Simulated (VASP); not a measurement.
# MgZrH4 in VASP: notebook

The runs below take MgZrH4 through single point, relaxation of cell and atoms, with PBE.

Everything below comes from runs of VASP 6.6.1. Logs are shortened: lines on timing, memory, paths and dates and some standing lists are left out, and cuts for length are marked.

## 1. The cell of the first run

The typed cell holds 6 atoms: a = 4.234 Å, b = 4.234 Å, c = 4.234 Å, α = 115.66°, β = 115.66°, γ = 97.70°.

The cell was generated, and may not be a known phase.

## 2. Single point, PBE

The input, INCAR:

```
SYSTEM = MgZrH4
PREC = Accurate
ENCUT = 600
EDIFF = 1E-6
ISMEAR = 0
SIGMA = 0.15
LREAL = .FALSE.
LASPH = .TRUE.
NELM = 120
ALGO = Normal
ISIF = 2
LWAVE = .FALSE.
LCHARG = .TRUE.
GGA = PE
LELF = .TRUE.
LVHAR = .TRUE.
NBANDS = 18
GGA_COMPAT = .FALSE.
```

The input, KPOINTS:

```
Automatic mesh
0
G
  3 3 3
  0 0 0
```

The input, POSCAR:

```
MgZrH4
1.0
   -2.2542090821      2.2542090821      2.7860993363
    2.2542090821     -2.2542090821      2.7860993363
    2.2542090821      2.2542090821     -2.7860993363
Mg Zr H
1 1 4
Direct
    0.5000000000      0.5000000000      0.0000000000
    0.0000000000      0.0000000000      0.0000000000
    0.0001774795      0.0001774795      0.5001069537
    0.5000705257      0.5000705257      0.4998930463
    0.9998225205      0.4999294743      0.0000000000
    0.4999294743      0.9998225205      0.0000000000
```

Potentials or basis: VASP PAW PBE potentials, release 64 (Mg, Zr_sv, H).

On the command line:

```console
$ cat potpaw_PBE.64/Mg/POTCAR potpaw_PBE.64/Zr_sv/POTCAR potpaw_PBE.64/H/POTCAR > POTCAR
$ mpirun -np 1 vasp_std > vasp.out
```

OUTCAR:

```text
SYSTEM = MgZrH4
   PREC = Accurate
   ENCUT = 600
   EDIFF = 1E-6
   ISMEAR = 0
   LREAL = .FALSE.
   LASPH = .TRUE.
   NELM = 120
   ISIF = 2
   GGA = PE

 ion  position               nearest neighbor table
   1  0.500  0.500  0.000-   5 2.12   6 2.12   3 2.12   4 2.12   4 2.12   3 2.12   6 2.12   5 2.12
                             2 2.79   2 2.79   2 3.19   2 3.19   2 3.19   2 3.19
   2  0.000  0.000  0.000-   3 2.12   4 2.12   6 2.12   5 2.12   5 2.12   6 2.12   4 2.12   3 2.12
                             1 2.79   1 2.79   1 3.19   1 3.19   1 3.19   1 3.19
   3  0.000  0.000  0.500-   1 2.12   2 2.12   2 2.12   1 2.12
   4  0.500  0.500  0.500-   1 2.12   2 2.12   2 2.12   1 2.12
   5  1.000  0.500  0.000-   1 2.12   2 2.12   2 2.12   1 2.12
   6  0.500  1.000  0.000-   1 2.12   2 2.12   2 2.12   1 2.12

  LATTYP: Found a body centered tetragonal cell.
 ALAT       =     4.5084181642
 C/A-ratio  =     1.2359542681

  Lattice vectors:

 A1 = (  -2.2542090821,   2.2542090821,   2.7860993363)
 A2 = (   2.2542090821,  -2.2542090821,   2.7860993363)
 A3 = (   2.2542090821,   2.2542090821,  -2.7860993363)

Analysis of symmetry for initial positions (statically):
=====================================================================
 Subroutine PRICEL returns:
 Original cell was already a primitive cell.

 Routine SETGRP: Setting up the symmetry group for a
 body centered tetragonal supercell.

 Subroutine GETGRP returns: Found  8 space group operations
 (whereof  8 operations were pure point group operations)
 out of a pool of 16 trial point group operations.

The static configuration has the point symmetry D_2d.

Analysis of symmetry for dynamics (positions and initial velocities):
=====================================================================
 Subroutine PRICEL returns:
 Original cell was already a primitive cell.

 Routine SETGRP: Setting up the symmetry group for a
 body centered tetragonal supercell.

 Subroutine GETGRP returns: Found  8 space group operations
 (whereof  8 operations were pure point group operations)
 out of a pool of 16 trial point group operations.

The dynamic configuration has the point symmetry D_2d.

 Subroutine INISYM returns: Found  8 space group operations
 (whereof  8 operations are pure point group operations),
 and found     1 'primitive' translations

----------------------------------------------------------------------------------------

                                     Primitive cell

  volume of cell :      56.6298

  direct lattice vectors                    reciprocal lattice vectors
    -2.254209082  2.254209082  2.786099336     0.000000000  0.221807287  0.179462374
     2.254209082 -2.254209082  2.786099336     0.221807287  0.000000000  0.179462374
     2.254209082  2.254209082 -2.786099336     0.221807287  0.221807287  0.000000000

  length of vectors
     4.233824121  4.233824121  4.233824121     0.285315993  0.285315993  0.313682873

  position of ions in fractional coordinates (direct lattice)
     0.500000000  0.500000000  0.000000000
     0.000000000  0.000000000  0.000000000
     0.000177480  0.000177480  0.500106954
     0.500070526  0.500070526  0.499893046
     0.999822520  0.499929474  0.000000000
     0.499929474  0.999822520  0.000000000

  ion indices of the primitive-cell ions
   primitive index   ion index
                 1           1
                 2           2
                 3           3
                 4           4
                 5           5
                 6           6

----------------------------------------------------------------------------------------

 KPOINTS: Automatic mesh

Automatic generation of k-mesh.
 Grid dimensions read from file:
 generate k-points for:    3    3    3

 Generating k-lattice:

  Cartesian coordinates                     Fractional coordinates (reciprocal lattice)
     0.000000000  0.073935762  0.059820791     0.333333333 -0.000000000  0.000000000
     0.073935762  0.000000000  0.059820791    -0.000000000  0.333333333  0.000000000
     0.073935762  0.073935762  0.000000000     0.000000000  0.000000000  0.333333333

  Length of vectors
     0.095105331  0.095105331  0.104560958

  Shift w.r.t. Gamma in fractional coordinates (k-lattice)
     0.000000000  0.000000000  0.000000000

 Subroutine IBZKPT returns following result:
 ===========================================

 Found      6 irreducible k-points:

 Following reciprocal coordinates:
            Coordinates               Weight
  0.000000  0.000000  0.000000      1.000000
  0.333333 -0.000000  0.000000      8.000000
  0.333333  0.333333  0.000000      8.000000
 -0.333333  0.333333  0.000000      4.000000
 -0.333333  0.333333  0.333333      4.000000
 -0.333333 -0.333333  0.333333      2.000000
   k-points           NKPTS =      6   k-points in BZ     NKDIM =      6   number of bands    NBANDS=     18
   number of dos      NEDOS =    301   number of ions     NIONS =      6
   total plane-waves  NPLWV =  46656
   dimension x,y,z NGX =    36 NGY =   36 NGZ =   36
   dimension x,y,z NGXF=    72 NGYF=   72 NGZF=   72
   ions per type =               1   1   4
   NGX,Y,Z   is equivalent  to a cutoff of  14.14, 14.14, 14.14 a.u.
   NGXF,Y,Z  is equivalent  to a cutoff of  28.27, 28.27, 28.27 a.u.
 SYSTEM =  MgZrH4
   PREC   = accura    normal or accurate (medium, high low for compatibility)
   ISTART =      0    job   : 0-new  1-cont  2-samecut
   ICHARG =      2    charge: 1-file 2-atom 10-const
   ISPIN  =      1    spin polarized calculation?
   LNONCOLLINEAR =      F non collinear calculations
   LSORBIT =      F    spin-orbit coupling
   LASPH  =      T    aspherical Exc in radial PAW
   ENCUT  =  600.0 eV  44.10 Ry    6.64 a.u.   8.46  8.46  8.46*2*pi/ulx,y,z
   NELM   =    120;   NELMIN=  2; NELMDL= -5     # of ELM steps
   EDIFF  = 0.1E-05   stopping-criterion for ELM
   LREAL  =      F    real-space projection
   EDIFFG = 0.1E-04   stopping-criterion for IOM
   NSW    =      0    number of steps for IOM
   IBRION =     -1    ionic relax: 0-MD 1-quasi-New 2-CG
   NFREE  =      0    steps in history (QN), initial steepest desc. (CG)
   ISIF   =      2    stress and relaxation
   ISYM   =      2    0-nonsym 1-usesym 2-fastsym
   POTIM  = 0.5000    time-step for ionic-motion
   TEBEG  =    0.0;   TEEND  =   0.0 temperature during run
   PSTRESS=    0.0 pullay stress
   NELECT =      18.0000    total number of electrons
   NUPDOWN=      -1.0000    fix difference up-down
   EMIN   =  10.00;   EMAX   =-10.00  energy-range for DOS
   EFERMI =   0.00;   METHOD = LEGACY
   ISMEAR =     0;   SIGMA  =   0.15  broadening in eV -4-tet -1-fermi 0-gaus
   EFERMI_NEDOS =   21; number of points for ismear=-14 and -15
   IALGO  =     38    algorithm
   IMIX   =      4    mixing-type and parameters
     AMIX     =   0.40;   BMIX     =  1.00
     AMIX_MAG =   1.60;   BMIX_MAG =  1.00
  volume/ion in A,a.u.               =       9.44        63.69
  Fermi-wavevector in a.u.,A,eV,Ry     =   1.117251  2.111298 16.983463  1.248249
  Thomas-Fermi vector in A             =   2.253872
   LORBIT       =      0    0 simple, 1 ext, 2 COOP (PROOUT), +10 PAW based schemes
   GGA     = PE    functional components
   LHFCALC =     F    Hartree Fock is set to
   AEXX    =    0.0000 exact exchange contribution
   IVDW    =     0    specifies the selected vdW correction
   LEPSILON=     F    determine dielectric tensor
   LRPA    =     F    only Hartree local field effects (RPA)
 non-spin polarized calculation
 Gauss-broadening in eV      SIGMA  =   0.15
  energy-cutoff  :      600.00
  volume of cell :       56.63
 maximum number of plane-waves:      1899
 NGX is ok and might be reduce to    36

 number of electron      17.9999998 magnetization

 Free energy of the ion-electron system (eV)
  ---------------------------------------------------
  ext. energy  EPLUGINS =         0.00000000
  ---------------------------------------------------
  free energy    TOTEN  =       -24.21439260 eV

  energy without entropy =      -24.20413260  energy(sigma->0) =      -24.20926260

 E-fermi :   5.2277     XC(G=0):  -9.9519

 val. band max:        5.1566604119   @ k =  -0.3333   0.3333   0.3333
 cond. band min:       5.5341758467   @ k =  -0.3333   0.3333   0.0000
 fundamental gap:      0.3775154348
 Fermi energy:         5.2276929086

 k-point     1 :       0.0000    0.0000    0.0000
  band No.  band energies     occupation
      1     -44.0982      2.00000
      2     -22.1915      2.00000
      3     -22.1915      2.00000
      4     -22.0585      2.00000
      5      -4.2076      2.00000
      6       0.3586      2.00000
      7       0.3586      2.00000
      8       1.8602      2.00000
      9       5.7300      0.00000
     10       5.7742      0.00000
     11       9.4990      0.00000
     12       9.4990      0.00000
     13       9.5041      0.00000
     14      10.8395      0.00000
     15      12.2353      0.00000
     16      12.4756      0.00000
     17      12.4756      0.00000
     18      14.2689      0.00000

 k-point     2 :       0.3333   -0.0000    0.0000
  band No.  band energies     occupation
      1     -44.0953      2.00000
      2     -22.2312      2.00000
      3     -22.2110      2.00000
      4     -22.0882      2.00000
      5      -2.8837      2.00000
      6      -0.3308      2.00000
      7       0.6275      2.00000
      8       2.4155      2.00000
      9       4.6371      2.00000
     10       6.0017      0.00000
     11       7.3854      0.00000
     12       7.7372      0.00000
     13       9.3589      0.00000
     14      10.4010      0.00000
     15      11.9575      0.00000
     16      12.6344      0.00000
     17      12.8169      0.00000
     18      13.7764      0.00000

 k-point     3 :       0.3333    0.3333    0.0000
  band No.  band energies     occupation
      1     -44.0937      2.00000
      2     -22.2445      2.00000
      3     -22.2244      2.00000
      4     -22.1078      2.00000
      5      -1.1992      2.00000
      6      -0.6959      2.00000
      7      -0.1098      2.00000
      8       1.7113      2.00000
      9       4.8526      1.99960
     10       6.0943      0.00000
     11       7.0583      0.00000
     12       7.4955      0.00000
     13       8.4582      0.00000
     14      10.2870      0.00000
     15      12.0537      0.00000
     16      12.0906      0.00000
     17      13.6186      0.00000
     18      14.4676      0.00000

 k-point     4 :      -0.3333    0.3333    0.0000
  band No.  band energies     occupation
      1     -44.0951      2.00000
      2     -22.2472      2.00000
      3     -22.1966      2.00000
      4     -22.0915      2.00000
      5      -2.6704      2.00000
      6      -0.2224      2.00000
      7       0.6414      2.00000
      8       1.3080      2.00000
      9       5.5342      0.00386
     10       6.2020      0.00000
     11       7.3524      0.00000
     12       7.5937      0.00000
     13       8.5088      0.00000
     14      11.2220      0.00000
     15      12.3403      0.00000
     16      12.9113      0.00000
     17      13.2929      0.00000
     18      14.1343      0.00000

 k-point     5 :      -0.3333    0.3333    0.3333
  band No.  band energies     occupation
      1     -44.0928      2.00000
      2     -22.2438      2.00000
      3     -22.2314      2.00000
      4     -22.1283      2.00000
      5      -1.1360      2.00000
      6      -0.6695      2.00000
      7       1.0647      2.00000
      8       2.8363      2.00000
      9       3.0150      2.00000
     10       5.1567      1.49695
     11       7.1054      0.00000
     12       7.1803      0.00000
     13       7.7446      0.00000
     14       9.2032      0.00000
     15      11.5662      0.00000
     16      12.5029      0.00000
     17      14.1142      0.00000
     18      15.2684      0.00000

 k-point     6 :      -0.3333   -0.3333    0.3333
  band No.  band energies     occupation
      1     -44.0930      2.00000
      2     -22.2324      2.00000
      3     -22.2324      2.00000
      4     -22.1329      2.00000
      5      -2.0795      2.00000
      6       0.8075      2.00000
      7       0.8075      2.00000
      8       2.9064      2.00000
      9       3.6639      2.00000
     10       3.9920      2.00000
     11       7.4901      0.00000
     12       7.4901      0.00000
     13       8.1976      0.00000
     14       8.5455      0.00000
     15      11.0442      0.00000
     16      12.6015      0.00000
     17      13.3674      0.00000
     18      13.3674      0.00000

------------------------ aborting loop because EDIFF is reached ----------------------------------------

  FORCE on cell =-STRESS in cart. coord.  units (eV):
  Direction    XX          YY          ZZ          XY          YZ          ZX
  --------------------------------------------------------------------------------------
  -------------------------------------------------------------------------------------
  Total       -0.0844764     -0.0844764     -0.0803894      0.0000000      0.0000000      0.0000000
  in kB       -2.3900180     -2.3900180     -2.2743871      0.0000000      0.0000000      0.0000000
  external PRESSURE =      -2.3514744 kB  Pullay stress =       0.0000000 kB

 VOLUME and BASIS-vectors are now :
 -----------------------------------------------------------------------------
  energy-cutoff  :      600.00
  volume of cell :       56.63
      direct lattice vectors                 reciprocal lattice vectors
    -2.254209082  2.254209082  2.786099336     0.000000000  0.221807287  0.179462374
     2.254209082 -2.254209082  2.786099336     0.221807287  0.000000000  0.179462374
     2.254209082  2.254209082 -2.786099336     0.221807287  0.221807287  0.000000000

 POSITION                                       TOTAL-FORCE (eV/Angst)
 -----------------------------------------------------------------------------------
      0.00000      0.00000      2.78610         0.000000      0.000000     -0.000000
      0.00000      0.00000      0.00000         0.000000      0.000000     -0.000000
      1.12735      1.12735     -1.39236        -0.000359     -0.000359     -0.001128
      1.12686      1.12686      1.39374         0.000359      0.000359     -0.001128
     -1.12686      1.12686      4.17846        -0.000359      0.000359      0.001128
      1.12686     -1.12686      4.17846         0.000359     -0.000359      0.001128
 -----------------------------------------------------------------------------------
    total drift:                               -0.000000     -0.000000      0.000000

  FREE ENERGIE OF THE ION-ELECTRON SYSTEM (eV)
  ---------------------------------------------------
  free  energy   TOTEN  =       -24.2143926029 eV

  energy  without entropy=      -24.2041325972  energy(sigma->0) =      -24.20926260
```

Run time: 12 s. Hardware: 1 thread of AMD EPYC 7R13 (Zen 3), shared host; peak memory 0.17 GiB.

Results:

```yaml
Free_energy: -24.2144 eV
Pressure: -0.2 GPa
Band_gap_on_the_k_mesh: zero (bands 9 and 10 overlap by 1.74 eV)
```

Caveat: the k points lie up to 0.60 Å⁻¹ apart, too coarse for converged energies and pressures of a metal.

## 3. Relaxation of cell and atoms, PBE

This run uses another cell than the first one, of 12.96 Å³/atom.

The input, INCAR:

```
SYSTEM = MgZrH4
ALGO = Normal ; EDIFF = 1E-7
EDIFFG = -0.08 ; ENCUT = 600
GGA = PE ; GGA_COMPAT = .FALSE.
IBRION = 2 ; ISIF = 3
ISMEAR = 0 ; LASPH = .TRUE.
LCHARG = .FALSE. ; LREAL = .FALSE.
LWAVE = .FALSE. ; NELM = 120
NELMIN = 4 ; NSW = 36
PREC = Accurate ; SIGMA = 0.15
```

The input, KPOINTS:

```
k-points
0
G
  3 3 3
  0 0 0
```

The input, POSCAR:

```
MgZrH4
1.0
   -2.6764339400      2.6764339400      2.7130531300
    2.6764339400     -2.6764339400      2.7130531300
    2.6764339400      2.6764339400     -2.7130531300
Mg Zr H
1 1 4
Direct
    0.5000000000      0.5000000000      0.0000000000
    0.0000000000      0.0000000000      0.0000000000
    0.0000000000      0.6529172500      0.6529172500
    0.0000000000      0.3470827500      0.3470827500
    0.6529172500      0.0000000000      0.6529172500
    0.3470827500      0.0000000000      0.3470827500
```

Potentials or basis: VASP PAW PBE potentials, release 64 (Mg, Zr_sv, H).

On the command line:

```console
$ cat potpaw_PBE.64/Mg/POTCAR potpaw_PBE.64/Zr_sv/POTCAR potpaw_PBE.64/H/POTCAR > POTCAR
$ mpirun -np 1 vasp_std > vasp.out
```

It took 6.6 min on 1 thread of Intel Xeon (Emerald Rapids), shared host; peak memory 0.25 GiB.

The run converged. Its results:

- Free energy: -19.4976 eV
- Relaxed volume: 13.49 Å³/atom
- Relaxed cell: a = 4.796 Å, b = 4.796 Å, c = 4.796 Å, α = 117.24°, β = 117.24°, γ = 94.85°
- Space group after relaxing (to 0.1 Å): I4/mmm (No. 139)
- Energy gained by relaxing: 189.1 meV/atom
- Ionic steps: 12
- Pressure after relaxing: -0.7 GPa
- Largest force after relaxing: 0.016 eV/Å
- Band gap on the k mesh: zero (bands 9 and 10 overlap by 0.97 eV)

Forces on the atoms (eV/Å):
```
Mg   0.000  0.000  0.000
Zr   0.000  0.000  0.000
H   -0.016  0.000  0.000
H    0.016  0.000  0.000
H    0.000 -0.016  0.000
H    0.000  0.016  0.000
```

Stress tensor (GPa, compression positive):
```
-0.60  0.00  0.00
 0.00 -0.60  0.00
 0.00  0.00 -0.85
```

Step by step:
| step | energy change (eV) | largest force (eV/Å) | pressure (GPa) | volume (Å³) |
| --- | --- | --- | --- | --- |
| 1 | 0.0000 | 1.1912 | 5.95 | 77.74 |
| 2 | -0.4542 | 0.5927 | 1.29 | 83.23 |
| 3 | -0.6415 | 0.1513 | -2.38 | 89.20 |
| 4 | -0.6503 | 0.0680 | -3.18 | 90.79 |
| 5 | -0.8465 | 0.2124 | -2.45 | 87.93 |
| 6 | -1.0450 | 0.5517 | -0.67 | 82.65 |
| 7 | -1.0453 | 0.5449 | 0.69 | 80.36 |
| 8 | -1.0540 | 0.5660 | -0.08 | 81.55 |
| 9 | -1.0925 | 0.1056 | 0.63 | 79.59 |
| 10 | -1.1032 | 0.1414 | 0.31 | 80.17 |
| 11 | -1.1318 | 0.0479 | -0.43 | 80.74 |
| 12 | -1.1346 | 0.0157 | -0.68 | 80.96 |

Final structure:
```yaml
crystal:
  lattice:
    - [-2.49742, 2.49742, 3.24501]
    - [2.49742, -2.49742, 3.24501]
    - [2.49742, 2.49742, -3.24501]
  atoms:
    - { symbol: Mg, position: [0.50000, 0.50000, 0.00000] }
    - { symbol: Zr, position: [0.00000, 0.00000, 0.00000] }
    - { symbol: H, position: [0.00000, 0.60228, 0.60228] }
    - { symbol: H, position: [0.00000, 0.39772, 0.39772] }
    - { symbol: H, position: [0.60228, 0.00000, 0.60228] }
    - { symbol: H, position: [0.39772, 0.00000, 0.39772] }
```

Levels at points of the mesh, in eV from the Fermi level:
| k point | band 6 | band 7 | band 8 | band 9 | band 10 | band 11 |
| --- | --- | --- | --- | --- | --- | --- |
| (0.00, 0.00, 0.00) | -6.64 | -0.90 | 0.68 | 0.68 | 0.87 | 2.08 |

Caveat: the k points lie up to 0.53 Å⁻¹ apart in the final cell, too coarse for converged energies and pressures of a metal.

[end of part 1 of 2]

The gap in the log of VASP goes by the Fermi energy; the results here count the filled bands.